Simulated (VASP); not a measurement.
# Al2BAs3 in VASP: further runs

Runs on Al2BAs3. Level: PBE. Tasks: single point, relaxation of cell and atoms.

All numbers are computed with VASP 6.6.1; they aren't measurements. Logs are shortened: lines on timing, memory, paths and dates and some standing lists are left out, and cuts for length are marked.

## 1. The cell of the first run

The structure is tetragonal, space group I-4m2 (No. 119). The conventional cell has a = 3.735 Å, b = 3.735 Å, c = 15.848 Å, α = 90.00°, β = 90.00°, γ = 90.00°. Within 3.0 Å of Al (site symmetry 2mm) lie 4 As at 2.29 Å. Within 3.0 Å of B (site symmetry -4m2) lie 4 As at 2.29 Å. Within 3.0 Å of As (site symmetry 2mm) lie 2 B at 2.29 Å and 2 Al at 2.29 Å. As (site symmetry -4m2) has 4 Al at 2.29 Å within 3.0 Å.

## 2. Single point, PBE

INCAR reads:

```
SYSTEM = Al2BAs3
ALGO     = Normal         ! electronic algorithm
EDIFF    = 1E-7           ! SCF threshold, eV
ENCUT    = 520            ! plane-wave cutoff, eV
GGA      = PE             ! functional
ISIF     = 2              ! what is computed and relaxed
ISMEAR   = 0              ! smearing method
LASPH    = .True.         ! aspherical terms in the spheres
LCHARG   = .False.        ! write CHGCAR
LREAL    = .False.        ! projectors in reciprocal space
LWAVE    = .False.        ! write WAVECAR
NBANDS   = 21             ! bands
NELM     = 60             ! most SCF steps
PREC     = Accurate       ! precision mode
SIGMA    = 0.1            ! smearing width, eV
```

KPOINTS reads:

```
k-points
0
Gamma
  6 6 6
  0 0 0
```

POSCAR reads:

```
Al2BAs3
1.0
   -1.8677161800      1.8677161800      7.9240486600
    1.8677161800     -1.8677161800      7.9240486600
    1.8677161800      1.8677161800     -7.9240486600
Al B As
2 1 3
Direct
    0.8333333300      0.8333333300      0.0000000000
    0.1666666700      0.1666666700      0.0000000000
    0.5000000000      0.5000000000      0.0000000000
    0.5833333300      0.0833333300      0.5000000000
    0.2500000000      0.7500000000      0.5000000000
    0.9166666700      0.4166666700      0.5000000000
```

Potentials or basis: VASP PAW PBE potentials, release 64 (Al, B, As).

Command:

```bash
$ cat potpaw_PBE.64/Al/POTCAR potpaw_PBE.64/B/POTCAR potpaw_PBE.64/As/POTCAR > POTCAR
$ mpirun -np 1 vasp_std > vasp.out
```

OUTCAR:

```text
SYSTEM = Al2BAs3
   EDIFF = 1E-7
   ENCUT = 520
   GGA = PE
   ISIF = 2
   ISMEAR = 0
   LASPH = .True.
   LREAL = .False.
   NELM = 60
   PREC = Accurate

 ion  position               nearest neighbor table
   1  0.833  0.833  0.000-   5 2.29   5 2.29   6 2.29   6 2.29
   2  0.167  0.167  0.000-   5 2.29   5 2.29   4 2.29   4 2.29
   3  0.500  0.500  0.000-   4 2.29   6 2.29   4 2.29   6 2.29
   4  0.583  0.083  0.500-   3 2.29   3 2.29   2 2.29   2 2.29
   5  0.250  0.750  0.500-   1 2.29   2 2.29   1 2.29   2 2.29
   6  0.917  0.417  0.500-   3 2.29   3 2.29   1 2.29   1 2.29

  LATTYP: Found a body centered tetragonal cell.
 ALAT       =     3.7354323600
 C/A-ratio  =     4.2426406886

  Lattice vectors:

 A1 = (  -1.8677161800,   1.8677161800,   7.9240486600)
 A2 = (   1.8677161800,  -1.8677161800,   7.9240486600)
 A3 = (   1.8677161800,   1.8677161800,  -7.9240486600)

Analysis of symmetry for initial positions (statically):
=====================================================================
 Subroutine PRICEL returns:
 Original cell was already a primitive cell.

 Routine SETGRP: Setting up the symmetry group for a
 body centered tetragonal supercell.

 Subroutine GETGRP returns: Found  8 space group operations
 (whereof  8 operations were pure point group operations)
 out of a pool of 16 trial point group operations.

The static configuration has the point symmetry D_2d.

Analysis of symmetry for dynamics (positions and initial velocities):
=====================================================================
 Subroutine PRICEL returns:
 Original cell was already a primitive cell.

 Routine SETGRP: Setting up the symmetry group for a
 body centered tetragonal supercell.

 Subroutine GETGRP returns: Found  8 space group operations
 (whereof  8 operations were pure point group operations)
 out of a pool of 16 trial point group operations.

The dynamic configuration has the point symmetry D_2d.

 Subroutine INISYM returns: Found  8 space group operations
 (whereof  8 operations are pure point group operations),
 and found     1 'primitive' translations

----------------------------------------------------------------------------------------

                                     Primitive cell

  volume of cell :     110.5679

  direct lattice vectors                    reciprocal lattice vectors
    -1.867716180  1.867716180  7.924048660     0.000000000  0.267706628  0.063099057
     1.867716180 -1.867716180  7.924048660     0.267706628  0.000000000  0.063099057
     1.867716180  1.867716180 -7.924048660     0.267706628  0.267706628  0.000000000

  length of vectors
     8.352680685  8.352680685  8.352680685     0.275042414  0.275042414  0.378594344

  position of ions in fractional coordinates (direct lattice)
     0.833333330  0.833333330  0.000000000
     0.166666670  0.166666670  0.000000000
     0.500000000  0.500000000  0.000000000
     0.583333330  0.083333330  0.500000000
     0.250000000  0.750000000  0.500000000
     0.916666670  0.416666670  0.500000000

  ion indices of the primitive-cell ions
   primitive index   ion index
                 1           1
                 2           2
                 3           3
                 4           4
                 5           5
                 6           6

----------------------------------------------------------------------------------------

 KPOINTS: k-points

Automatic generation of k-mesh.
 Grid dimensions read from file:
 generate k-points for:    6    6    6

 Generating k-lattice:

  Cartesian coordinates                     Fractional coordinates (reciprocal lattice)
     0.000000000  0.044617771  0.010516510     0.166666667  0.000000000  0.000000000
     0.044617771  0.000000000  0.010516510     0.000000000  0.166666667  0.000000000
     0.044617771  0.044617771  0.000000000     0.000000000  0.000000000  0.166666667

  Length of vectors
     0.045840402  0.045840402  0.063099057

  Shift w.r.t. Gamma in fractional coordinates (k-lattice)
     0.000000000  0.000000000  0.000000000

 Subroutine IBZKPT returns following result:
 ===========================================

 Found     30 irreducible k-points:

 Following reciprocal coordinates:
            Coordinates               Weight
  0.000000  0.000000  0.000000      1.000000
  0.166667  0.000000  0.000000      8.000000
  0.333333  0.000000 -0.000000      8.000000
  0.500000  0.000000  0.000000      4.000000
  0.166667  0.166667 -0.000000      8.000000
  0.333333  0.166667  0.000000     16.000000
[... 16 lines left out ...]
 -0.333333 -0.333333  0.166667      8.000000
 -0.166667 -0.333333  0.166667      8.000000
 [... further k-points ...]
   k-points           NKPTS =     30   k-points in BZ     NKDIM =     30   number of bands    NBANDS=     21
   number of dos      NEDOS =    301   number of ions     NIONS =      6
   total plane-waves  NPLWV = 262144
   dimension x,y,z NGX =    64 NGY =   64 NGZ =   64
   dimension x,y,z NGXF=   128 NGYF=  128 NGZF=  128
   ions per type =               2   1   3
   NGX,Y,Z   is equivalent  to a cutoff of  12.74, 12.74, 12.74 a.u.
   NGXF,Y,Z  is equivalent  to a cutoff of  25.48, 25.48, 25.48 a.u.
 SYSTEM =  Al2BAs3
   PREC   = accura    normal or accurate (medium, high low for compatibility)
   ISTART =      0    job   : 0-new  1-cont  2-samecut
   ICHARG =      2    charge: 1-file 2-atom 10-const
   ISPIN  =      1    spin polarized calculation?
   LNONCOLLINEAR =      F non collinear calculations
   LSORBIT =      F    spin-orbit coupling
   LASPH  =      T    aspherical Exc in radial PAW
   ENCUT  =  520.0 eV  38.22 Ry    6.18 a.u.  15.53 15.53 15.53*2*pi/ulx,y,z
   NELM   =     60;   NELMIN=  2; NELMDL= -5     # of ELM steps
   EDIFF  = 0.1E-06   stopping-criterion for ELM
   LREAL  =      F    real-space projection
   EDIFFG = 0.1E-05   stopping-criterion for IOM
   NSW    =      0    number of steps for IOM
   IBRION =     -1    ionic relax: 0-MD 1-quasi-New 2-CG
   NFREE  =      0    steps in history (QN), initial steepest desc. (CG)
   ISIF   =      2    stress and relaxation
   ISYM   =      2    0-nonsym 1-usesym 2-fastsym
   POTIM  = 0.5000    time-step for ionic-motion
   TEBEG  =    0.0;   TEEND  =   0.0 temperature during run
   PSTRESS=    0.0 pullay stress
   NELECT =      24.0000    total number of electrons
   NUPDOWN=      -1.0000    fix difference up-down
   EMIN   =  10.00;   EMAX   =-10.00  energy-range for DOS
   EFERMI =   0.00;   METHOD = LEGACY
   ISMEAR =     0;   SIGMA  =   0.10  broadening in eV -4-tet -1-fermi 0-gaus
   EFERMI_NEDOS =   21; number of points for ismear=-14 and -15
   IALGO  =     38    algorithm
   IMIX   =      4    mixing-type and parameters
     AMIX     =   0.40;   BMIX     =  1.00
     AMIX_MAG =   1.60;   BMIX_MAG =  1.00
  volume/ion in A,a.u.               =      18.43       124.36
  Fermi-wavevector in a.u.,A,eV,Ry     =   0.983865  1.859236 13.170314  0.967991
  Thomas-Fermi vector in A             =   2.115055
   LORBIT       =      0    0 simple, 1 ext, 2 COOP (PROOUT), +10 PAW based schemes
   GGA     = PE    functional components
   LHFCALC =     F    Hartree Fock is set to
   AEXX    =    0.0000 exact exchange contribution
   IVDW    =     0    specifies the selected vdW correction
   LEPSILON=     F    determine dielectric tensor
   LRPA    =     F    only Hartree local field effects (RPA)
 non-spin polarized calculation
 Gauss-broadening in eV      SIGMA  =   0.10
  energy-cutoff  :      520.00
  volume of cell :      110.57
 maximum number of plane-waves:      3001
 NGX is ok and might be reduce to    64

 number of electron      24.0000000 magnetization

 Free energy of the ion-electron system (eV)
  ---------------------------------------------------
  ext. energy  EPLUGINS =         0.00000000
  ---------------------------------------------------
  free energy    TOTEN  =       -27.84771782 eV

  energy without entropy =      -27.84771782  energy(sigma->0) =      -27.84771782

 E-fermi :   5.5355     XC(G=0):  -9.6948

 val. band max:        5.0715935737   @ k =   0.0000   0.0000   0.0000
 cond. band min:       6.1145737522   @ k =   0.5000   0.5000   0.0000
 fundamental gap:      1.0429801785
 Fermi energy:         5.5355227217

 k-point     1 :       0.0000    0.0000    0.0000
  band No.  band energies     occupation
      1      -8.1905      2.00000
      2      -6.5218      2.00000
      3      -6.3867      2.00000
      4      -0.2763      2.00000
      5       0.3089      2.00000
      6       2.6423      2.00000
[... 13 lines left out ...]
     20       8.7749      0.00000
     21      12.8590      0.00000

 k-point     2 :       0.1667    0.0000    0.0000
  band No.  band energies     occupation
      1      -7.9499      2.00000
      2      -6.5477      2.00000
      3      -6.0839      2.00000
      4      -0.7429      2.00000
      5       0.0362      2.00000
      6       1.8003      2.00000
[... 13 lines left out ...]
     20      10.5183      0.00000
     21      11.6154      0.00000

 k-point     3 :       0.3333    0.0000   -0.0000
  band No.  band energies     occupation
      1      -7.2793      2.00000
      2      -6.3652      2.00000
      3      -5.8190      2.00000
      4      -1.4940      2.00000
      5      -1.0276      2.00000
      6       0.8115      2.00000
[... 13 lines left out ...]
     20      11.2554      0.00000
     21      11.7457      0.00000
[... 457 lines left out ...]
 k-point    23 :      -0.3333   -0.3333    0.1667
  band No.  band energies     occupation
      1      -7.5675      2.00000
      2      -6.9334      2.00000
      3      -5.4845      2.00000
      4      -1.2209      2.00000
      5       0.6034      2.00000
      6       1.2216      2.00000
[... 13 lines left out ...]
     20      10.8409      0.00000
     21      11.2122      0.00000

 k-point    24 :      -0.1667   -0.3333    0.1667
  band No.  band energies     occupation
      1      -7.8598      2.00000
      2      -6.9509      2.00000
      3      -5.6922      2.00000
      4      -1.1313      2.00000
      5       0.5530      2.00000
      6       1.4013      2.00000
[... 13 lines left out ...]
     20      10.7113      0.00000
     21      11.3877      0.00000

 [... further k-points ...]
[... 5 lines left out ...]
  --------------------------------------------------------------------------------------
  -------------------------------------------------------------------------------------
  Total        8.7336789      8.7336789      7.9315749      0.0000000      0.0000000      0.0000000
  in kB      126.5548857    126.5548857    114.9320420      0.0000000      0.0000000      0.0000000
  external PRESSURE =     122.6806045 kB  Pullay stress =       0.0000000 kB

 VOLUME and BASIS-vectors are now :
 -----------------------------------------------------------------------------
  energy-cutoff  :      520.00
  volume of cell :      110.57
      direct lattice vectors                 reciprocal lattice vectors
    -1.867716180  1.867716180  7.924048660     0.000000000  0.267706628  0.063099057
     1.867716180 -1.867716180  7.924048660     0.267706628  0.000000000  0.063099057
     1.867716180  1.867716180 -7.924048660     0.267706628  0.267706628  0.000000000

 POSITION                                       TOTAL-FORCE (eV/Angst)
 -----------------------------------------------------------------------------------
      0.00000      0.00000     13.20675         0.000000     -0.000000      0.242600
      0.00000      0.00000      2.64135         0.000000     -0.000000     -0.242600
      0.00000      0.00000      7.92405        -0.000000      0.000000      0.000000
      0.00000      1.86772      1.32067         0.000000      0.000000     -3.567848
      1.86772      0.00000      3.96202        -0.000000      0.000000      0.000000
      0.00000      1.86772      6.60337        -0.000000     -0.000000      3.567848
 -----------------------------------------------------------------------------------
    total drift:                                0.000000     -0.000000      0.000000

  FREE ENERGIE OF THE ION-ELECTRON SYSTEM (eV)
  ---------------------------------------------------
  free  energy   TOTEN  =       -27.8477178200 eV

  energy  without entropy=      -27.8477178200  energy(sigma->0) =      -27.84771782
```

It took 3.6 min on 1 thread of Intel Xeon Platinum 8259CL at 2.50GHz (Skylake/Cascade Lake), shared host; peak memory 0.55 GiB.

Results:

```
Free energy            : -27.8477 eV
Pressure               : 12.3 GPa
Largest force          : 3.568 eV/Å
Band gap on the k mesh : 1.04 eV (least direct gap 1.07 eV)
```

Forces on the atoms (eV/Å):
```
Al   0.000  0.000  0.243
Al   0.000  0.000 -0.243
B    0.000  0.000  0.000
As   0.000  0.000 -3.568
As   0.000  0.000  0.000
As   0.000  0.000  3.568
```

Levels at points of the mesh, in eV from the valence-band top:
| k point | band 10 | band 11 | band 12 | band 13 | band 14 | band 15 |
| --- | --- | --- | --- | --- | --- | --- |
| (0.00, 0.00, 0.00) | -0.21 | 0.00 | 0.00 | 1.07 | 1.92 | 2.49 |
| (0.50, 0.00, 0.00) | -1.32 | -1.21 | -1.00 | 1.84 | 3.32 | 3.64 |
| (0.50, 0.50, 0.00) | -3.54 | -2.88 | -2.87 | 1.04 | 1.65 | 3.03 |
| (0.50, 0.50, 0.50) | -1.39 | -0.86 | -0.86 | 1.27 | 1.66 | 2.35 |

Caveat: the cell stands under pressure; forces of over 1 eV/Å act on the atoms, so gaps and moduli don't describe the material at rest. A k mesh can miss the band edges.

## 3. Single point, PBE

This run uses another cell than the first one, of 20.07 Å³/atom.

INCAR reads:

```
SYSTEM = Al2BAs3
PREC = Accurate ; ENCUT = 520
EDIFF = 1E-7 ; ISMEAR = 0
SIGMA = 0.1 ; LREAL = .FALSE.
LASPH = .TRUE. ; NELM = 100
ALGO = Normal ; ISIF = 2
LWAVE = .FALSE. ; LCHARG = .TRUE.
GGA = PE ; LELF = .TRUE.
LVHAR = .TRUE. ; NBANDS = 21
```

KPOINTS reads:

```
Automatic mesh
0
G
  6 6 6
  0 0 0
```

POSCAR reads:

```
Al2BAs3
1.0
   -1.8974958868      1.8974958868      8.3613013663
    1.8974958868     -1.8974958868      8.3613013663
    1.8974958868      1.8974958868     -8.3613013663
Al B As
2 1 3
Direct
    0.8401362269      0.8401362269      0.0000000000
    0.1598637731      0.1598637731      0.0000000000
    0.5000000000      0.5000000000      0.0000000000
    0.5680895688      0.0680895688      0.5000000000
    0.2500000000      0.7500000000      0.5000000000
    0.9319104312      0.4319104312      0.5000000000
```

Potentials or basis: VASP PAW PBE potentials, release 64 (Al, B, As).

Command:

```bash
$ cat potpaw_PBE.64/Al/POTCAR potpaw_PBE.64/B/POTCAR potpaw_PBE.64/As/POTCAR > POTCAR
$ mpirun -np 1 vasp_std > vasp.out
```

OUTCAR:

```text
SYSTEM = Al2BAs3
   PREC = Accurate
   ENCUT = 520
   EDIFF = 1E-7
   ISMEAR = 0
   LREAL = .FALSE.
   LASPH = .TRUE.
   NELM = 100
   ISIF = 2
   GGA = PE

 ion  position               nearest neighbor table
   1  0.840  0.840  0.000-   5 2.42   5 2.42   6 2.44   6 2.44
   2  0.160  0.160  0.000-   5 2.42   5 2.42   4 2.44   4 2.44
   3  0.500  0.500  0.000-   4 2.21   6 2.21   4 2.21   6 2.21
   4  0.568  0.068  0.500-   3 2.21   3 2.21   2 2.44   2 2.44
   5  0.250  0.750  0.500-   1 2.42   2 2.42   1 2.42   2 2.42
   6  0.932  0.432  0.500-   3 2.21   3 2.21   1 2.44   1 2.44

[... 783 lines left out ...]
  -------------------------------------------------------------------------------------
  Total        0.3840734      0.3840734      0.2871653      0.0000000     -0.0000000      0.0000000
  in kB        5.1100987      5.1100987      3.8207357      0.0000000     -0.0000000      0.0000000
  external PRESSURE =       4.6803110 kB  Pullay stress =       0.0000000 kB

 VOLUME and BASIS-vectors are now :
 -----------------------------------------------------------------------------
  energy-cutoff  :      520.00
  volume of cell :      120.42
      direct lattice vectors                 reciprocal lattice vectors
    -1.897495887  1.897495887  8.361301366     0.000000000  0.263505183  0.059799304
     1.897495887 -1.897495887  8.361301366     0.263505183  0.000000000  0.059799304
     1.897495887  1.897495887 -8.361301366     0.263505183  0.263505183  0.000000000

 POSITION                                       TOTAL-FORCE (eV/Angst)
 -----------------------------------------------------------------------------------
      0.00000      0.00000     14.04926        -0.000000      0.000000      0.015587
      0.00000      0.00000      2.67334        -0.000000      0.000000     -0.015587
      0.00000      0.00000      8.36130        -0.000000      0.000000      0.000000
      0.00000      1.89750      1.13863         0.000000     -0.000000      0.023031
      1.89750     -0.00000      4.18065        -0.000000      0.000000      0.000000
     -0.00000      1.89750      7.22267         0.000000     -0.000000     -0.023031
 -----------------------------------------------------------------------------------
    total drift:                                0.000000     -0.000000     -0.000000

  FREE ENERGIE OF THE ION-ELECTRON SYSTEM (eV)
  ---------------------------------------------------
  free  energy   TOTEN  =       -29.0887770930 eV

  energy  without entropy=      -29.0887770930  energy(sigma->0) =      -29.08877709
```

Run time: 5.3 min. Hardware: 1 thread of Intel Xeon Platinum 8259CL at 2.50GHz (Skylake/Cascade Lake), shared host; peak memory 0.67 GiB.

What came out:

* Free energy: -29.0888 eV
* Pressure: 0.5 GPa
* Largest force: 0.023 eV/Å
* Band gap on the k mesh: 0.83 eV (least direct gap 0.84 eV)

Forces on the atoms (eV/Å):
```
Al   0.000  0.000  0.016
Al   0.000  0.000 -0.016
B    0.000  0.000  0.000
As   0.000  0.000  0.023
As   0.000  0.000  0.000
As   0.000  0.000 -0.023
```

(Continued in part 2 of 2.)
